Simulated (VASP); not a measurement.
Input of a VASP 6.6.1 run:

File INCAR:

```
SYSTEM = Ge
ALGO = Normal
EDIFF = 1E-8
ENCUT = 520
GGA = PE
IBRION = 8
ISIF = 2
ISMEAR = 0
LASPH = .TRUE.
LCHARG = .TRUE.
LREAL = .FALSE.
LWAVE = .FALSE.
NBANDS = 21
NELM = 80
NSW = 1
PREC = Accurate
SIGMA = 0.15
```

KPOINTS

```
k-points
0
G
  18 18 18
  0 0 0
```

POSCAR

```
Ge
1.0
    0.0000000000      2.8805347709      2.8805347709
    2.8805347709      0.0000000000      2.8805347709
    2.8805347709      2.8805347709      0.0000000000
Ge
2
Direct
    0.5000000000      0.5000000000      0.5000000000
    0.7500000000      0.7500000000      0.7500000000
```

Potentials or basis: VASP PAW PBE potentials, release 64 (Ge_d).

The run is started by

```console
$ cat potpaw_PBE.64/Ge_d/POTCAR > POTCAR
$ mpirun -np 1 vasp_std > vasp.out
```

(1) Predict the highest phonon frequency at Γ.

## Answers

(1) 274 cm⁻¹.

Timing: the PBE phonon run behind this needed 13 min on one MPI rank of Intel Xeon 6975P-C (Granite Rapids). The host was shared with other jobs.
